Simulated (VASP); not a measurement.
# HfB2 (I4/mmm) in VASP: relaxation of cell and atoms with PBE

Aim: the relaxation of cell and atoms of HfB2 with PBE.

Program: VASP 6.6.1. These are calculated values, not measurements. Logs are shortened: lines on timing, memory, paths and dates and some standing lists are left out, and cuts for length are marked.

## 1. The cell of the first run

The structure is tetragonal, space group I4/mmm (No. 139). The conventional cell has a = 4.861 Å, b = 4.861 Å, c = 3.112 Å, α = 90.00°, β = 90.00°, γ = 90.00°. Within 3.4 Å of Hf (site symmetry 4/mmm) lie 16 B at 2.55 to 3.37 Å and 2 Hf at 3.11 Å. B (site symmetry -4m2) has 2 B at 1.56 Å within 2.1 Å.

The cell was generated, and may not be a known phase.

## 2. Relaxation of cell and atoms, PBE

File INCAR:

```
PREC = Accurate
ENCUT = 500
EDIFF = 1E-7
ISMEAR = 0
SIGMA = 0.1
LREAL = False
LASPH = True
NELM = 120
ALGO = Normal
ISIF = 3
LWAVE = False
LCHARG = False
GGA = PE
IBRION = 2
NSW = 100
EDIFFG = -0.01
GGA_COMPAT = False
NELMIN = 4
```

File KPOINTS:

```
Automatic mesh
0
Gamma
  18 18 18
```

File POSCAR:

```
HfB2
1.0
   -2.4303868757      2.4303868757      1.5559582930
    2.4303868757     -2.4303868757      1.5559582930
    2.4303868757      2.4303868757     -1.5559582930
Hf B
1 2
Direct
    0.0000000000      0.0000000000      0.0000000000
    0.2500000000      0.7500000000      0.5000000000
    0.7500000000      0.2500000000      0.5000000000
```

Potentials or basis: VASP PAW PBE potentials, release 64 (Hf_pv, B).

Started as:

```bash
> cat potpaw_PBE.64/Hf_pv/POTCAR potpaw_PBE.64/B/POTCAR > POTCAR
> mpirun -np 1 vasp_std > vasp.out
```

OUTCAR:

```text
PREC = Accurate
   ENCUT = 500
   EDIFF = 1E-7
   ISMEAR = 0
   LREAL = False
   LASPH = True
   NELM = 120
   ISIF = 3
   GGA = PE
   IBRION = 2
   NSW = 100
   EDIFFG = -0.01
   NELMIN = 4

 ion  position               nearest neighbor table
   1  0.000  0.000  0.000-   3 2.55   2 2.55   2 2.55   3 2.55   2 2.55   3 2.55   3 2.55   2 2.55

   2  0.250  0.750  0.500-   3 1.56   3 1.56   1 2.55   1 2.55   1 2.55   1 2.55
   3  0.750  0.250  0.500-   2 1.56   2 1.56   1 2.55   1 2.55   1 2.55   1 2.55

  LATTYP: Found a body centered tetragonal cell.
 ALAT       =     4.8607737514
 C/A-ratio  =     0.6402101281

  Lattice vectors:

 A1 = (  -2.4303868757,   2.4303868757,   1.5559582930)
 A2 = (   2.4303868757,  -2.4303868757,   1.5559582930)
 A3 = (   2.4303868757,   2.4303868757,  -1.5559582930)

Analysis of symmetry for initial positions (statically):
=====================================================================
 Subroutine PRICEL returns:
 Original cell was already a primitive cell.

 Routine SETGRP: Setting up the symmetry group for a
 body centered tetragonal supercell.

 Subroutine GETGRP returns: Found 16 space group operations
 (whereof 16 operations were pure point group operations)
 out of a pool of 16 trial point group operations.

The static configuration has the point symmetry D_4h.

Analysis of symmetry for dynamics (positions and initial velocities):
=====================================================================
 Subroutine PRICEL returns:
 Original cell was already a primitive cell.

 Routine SETGRP: Setting up the symmetry group for a
 body centered tetragonal supercell.

 Subroutine GETGRP returns: Found 16 space group operations
 (whereof 16 operations were pure point group operations)
 out of a pool of 16 trial point group operations.

The dynamic configuration has the point symmetry D_4h.

 Subroutine INISYM returns: Found 16 space group operations
 (whereof 16 operations are pure point group operations),
 and found     1 'primitive' translations

----------------------------------------------------------------------------------------

                                     Primitive cell

  volume of cell :      36.7628

  direct lattice vectors                    reciprocal lattice vectors
    -2.430386876  2.430386876  1.555958293     0.000000000  0.205728563  0.321345374
     2.430386876 -2.430386876  1.555958293     0.205728563  0.000000000  0.321345374
     2.430386876  2.430386876 -1.555958293     0.205728563  0.205728563  0.000000000

  length of vectors
     3.772872505  3.772872505  3.772872505     0.381558765  0.381558765  0.290944124

  position of ions in fractional coordinates (direct lattice)
     0.000000000  0.000000000  0.000000000
     0.250000000  0.750000000  0.500000000
     0.750000000  0.250000000  0.500000000

  ion indices of the primitive-cell ions
   primitive index   ion index
                 1           1
                 2           2
                 3           3

----------------------------------------------------------------------------------------

 KPOINTS: Automatic mesh

Automatic generation of k-mesh.
 Grid dimensions read from file:
 generate k-points for:   18   18   18

 Generating k-lattice:

  Cartesian coordinates                     Fractional coordinates (reciprocal lattice)
     0.000000000  0.011429365  0.017852521     0.055555556 -0.000000000  0.000000000
     0.011429365  0.000000000  0.017852521    -0.000000000  0.055555556  0.000000000
     0.011429365  0.011429365  0.000000000     0.000000000  0.000000000  0.055555556

  Length of vectors
     0.021197709  0.021197709  0.016163562

  Shift w.r.t. Gamma in fractional coordinates (k-lattice)
     0.000000000  0.000000000  0.000000000

 Subroutine IBZKPT returns following result:
 ===========================================

 Found    480 irreducible k-points:

 Following reciprocal coordinates:
            Coordinates               Weight
  0.000000  0.000000  0.000000      1.000000
  0.055556 -0.000000  0.000000      8.000000
  0.111111 -0.000000  0.000000      8.000000
  0.166667 -0.000000  0.000000      8.000000
  0.222222  0.000000  0.000000      8.000000
  0.277778 -0.000000  0.000000      8.000000
[... 16 lines left out ...]
 -0.277778  0.055556 -0.000000     16.000000
 -0.222222  0.055556  0.000000     16.000000
 [... further k-points ...]
   k-points           NKPTS =    480   k-points in BZ     NKDIM =    480   number of bands    NBANDS=     12
   number of dos      NEDOS =    301   number of ions     NIONS =      3
   total plane-waves  NPLWV =  21952
   dimension x,y,z NGX =    28 NGY =   28 NGZ =   28
   dimension x,y,z NGXF=    56 NGYF=   56 NGZF=   56
   ions per type =               1   2
   NGX,Y,Z   is equivalent  to a cutoff of  12.34, 12.34, 12.34 a.u.
   NGXF,Y,Z  is equivalent  to a cutoff of  24.68, 24.68, 24.68 a.u.
 SYSTEM =  unknown system
   PREC   = accura    normal or accurate (medium, high low for compatibility)
   ISTART =      0    job   : 0-new  1-cont  2-samecut
   ICHARG =      2    charge: 1-file 2-atom 10-const
   ISPIN  =      1    spin polarized calculation?
   LNONCOLLINEAR =      F non collinear calculations
   LSORBIT =      F    spin-orbit coupling
   LASPH  =      T    aspherical Exc in radial PAW
   ENCUT  =  500.0 eV  36.75 Ry    6.06 a.u.   6.88  6.88  6.88*2*pi/ulx,y,z
   NELM   =    120;   NELMIN=  4; NELMDL= -5     # of ELM steps
   EDIFF  = 0.1E-06   stopping-criterion for ELM
   LREAL  =      F    real-space projection
   EDIFFG = -.1E-01   stopping-criterion for IOM
   NSW    =    100    number of steps for IOM
   IBRION =      2    ionic relax: 0-MD 1-quasi-New 2-CG
   NFREE  =      1    steps in history (QN), initial steepest desc. (CG)
   ISIF   =      3    stress and relaxation
   ISYM   =      2    0-nonsym 1-usesym 2-fastsym
   POTIM  = 0.5000    time-step for ionic-motion
   TEBEG  =    0.0;   TEEND  =   0.0 temperature during run
   PSTRESS=    0.0 pullay stress
   NELECT =      16.0000    total number of electrons
   NUPDOWN=      -1.0000    fix difference up-down
   EMIN   =  10.00;   EMAX   =-10.00  energy-range for DOS
   EFERMI =   0.00;   METHOD = LEGACY
   ISMEAR =     0;   SIGMA  =   0.10  broadening in eV -4-tet -1-fermi 0-gaus
   EFERMI_NEDOS =   21; number of points for ismear=-14 and -15
   IALGO  =     38    algorithm
   IMIX   =      4    mixing-type and parameters
     AMIX     =   0.40;   BMIX     =  1.00
     AMIX_MAG =   1.60;   BMIX_MAG =  1.00
  volume/ion in A,a.u.               =      12.25        82.70
  Fermi-wavevector in a.u.,A,eV,Ry     =   1.240638  2.344467 20.941866  1.539184
  Thomas-Fermi vector in A             =   2.375071
   LORBIT       =      0    0 simple, 1 ext, 2 COOP (PROOUT), +10 PAW based schemes
   GGA     = PE    functional components
   LHFCALC =     F    Hartree Fock is set to
   AEXX    =    0.0000 exact exchange contribution
   IVDW    =     0    specifies the selected vdW correction
   LEPSILON=     F    determine dielectric tensor
   LRPA    =     F    only Hartree local field effects (RPA)
 conjugate gradient relaxation of ions
 non-spin polarized calculation
 Gauss-broadening in eV      SIGMA  =   0.10
  energy-cutoff  :      500.00
  volume of cell :       36.76
 maximum number of plane-waves:       958
   NGX = 13   NGY = 13   NGZ = 13

--------------------------------------- Ionic step        1  -------------------------------------------

 number of electron      16.0000001 magnetization

 Free energy of the ion-electron system (eV)
  ---------------------------------------------------
  ext. energy  EPLUGINS =         0.00000000
  ---------------------------------------------------
  free energy    TOTEN  =       -23.47962438 eV

  energy without entropy =      -23.47179537  energy(sigma->0) =      -23.47570987

------------------------ aborting loop because EDIFF is reached ----------------------------------------

  FORCE on cell =-STRESS in cart. coord.  units (eV):
  Direction    XX          YY          ZZ          XY          YZ          ZX
  --------------------------------------------------------------------------------------
  -------------------------------------------------------------------------------------
  Total       -0.1605540     -0.1605540      0.0480048      0.0000000      0.0000000      0.0000000
  in kB       -6.9971772     -6.9971772      2.0921204      0.0000000      0.0000000      0.0000000
  external PRESSURE =      -3.9674114 kB  Pullay stress =       0.0000000 kB
[... 133 lines left out ...]
  energy  without entropy=      -23.4720529400  energy(sigma->0) =      -23.47598298

--------------------------------------- Ionic step        5  -------------------------------------------

 number of electron      16.0000001 magnetization

 Free energy of the ion-electron system (eV)
  ---------------------------------------------------
  ext. energy  EPLUGINS =         0.00000000
  ---------------------------------------------------
  free energy    TOTEN  =       -23.47992140 eV

  energy without entropy =      -23.47205097  energy(sigma->0) =      -23.47598618

 E-fermi :   5.6845     XC(G=0): -11.4717

 val. band max:        5.6827239866   @ k =   0.2222   0.0556   0.0556
 cond. band min:       5.6910249579   @ k =   0.2222   0.2222   0.1667
 fundamental gap:      0.0083009713
 Fermi energy:         5.6844944664

 k-point     1 :       0.0000    0.0000    0.0000
  band No.  band energies     occupation
      1     -25.3808      2.00000
      2     -25.3808      2.00000
      3     -25.0145      2.00000
      4      -6.5886      2.00000
      5       1.2990      2.00000
      6       3.5615      2.00000
      7       3.5615      2.00000
      8       4.2249      2.00000
      9       4.5430      2.00000
     10       7.2228      0.00000
     11       7.2228      0.00000
     12       8.5745      0.00000
[... 331 lines left out ...]
 k-point    24 :      -0.2222    0.0556    0.0000
  band No.  band energies     occupation
      1     -25.3971      2.00000
      2     -25.3806      2.00000
      3     -25.1446      2.00000
      4      -5.9105      2.00000
      5       0.5177      2.00000
      6       2.3114      2.00000
      7       2.9320      2.00000
      8       5.4701      1.99757
      9       6.0596      0.00000
     10       6.4368      0.00000
     11       6.5968      0.00000
     12       9.6037      0.00000

 [... further k-points ...]

------------------------ aborting loop because EDIFF is reached ----------------------------------------

  FORCE on cell =-STRESS in cart. coord.  units (eV):
  Direction    XX          YY          ZZ          XY          YZ          ZX
  --------------------------------------------------------------------------------------
  -------------------------------------------------------------------------------------
  Total        0.0011394      0.0011394      0.0028936      0.0000000      0.0000000      0.0000000
  in kB        0.0498233      0.0498233      0.1265286      0.0000000      0.0000000      0.0000000
  external PRESSURE =       0.0753917 kB  Pullay stress =       0.0000000 kB
[... 18 lines left out ...]
  FREE ENERGIE OF THE ION-ELECTRON SYSTEM (eV)
  ---------------------------------------------------
  free  energy   TOTEN  =       -23.4799213956 eV

  energy  without entropy=      -23.4720509672  energy(sigma->0) =      -23.47598618

 reached required accuracy - stopping structural energy minimisation
```

It took 14 min on 1 thread of Oxide Virtual Turin-like, shared host; peak memory 0.31 GiB.

Results:

- Free energy: -23.4799 eV
- Relaxed volume: 12.21 Å³/atom
- Relaxed cell: a = 3.767 Å, b = 3.767 Å, c = 3.767 Å, α = 99.83°, β = 99.83°, γ = 131.20°
- Space group after relaxing (to 0.1 Å): I4/mmm (No. 139)
- Energy gained by relaxing: 0.1 meV/atom
- Ionic steps: 5
- Pressure after relaxing: 0.0 GPa
- Band gap on the k mesh: zero (bands 8 and 9 overlap by 3.06 eV)

Step by step:
```
step  energy change (eV)  largest force (eV/Å)  pressure (GPa)  volume (Å³)
   1              0.0000                0.0000           -0.40        36.76
   2             -0.0002                0.0000            0.09        36.60
   3             -0.0003                0.0000           -0.07        36.65
   4             -0.0003                0.0000            0.10        36.62
   5             -0.0003                0.0000            0.01        36.64
```

Final structure:
```
Hf B
1.0
    -2.42600    2.42600    1.55636
     2.42600   -2.42600    1.55636
     2.42600    2.42600   -1.55636
Hf B
1 2
Direct
  0.00000 0.00000 0.00000
  0.25000 0.75000 0.50000
  0.75000 0.25000 0.50000
```

Caveat: spin-orbit coupling is left out, which moves the levels of the heavy elements.
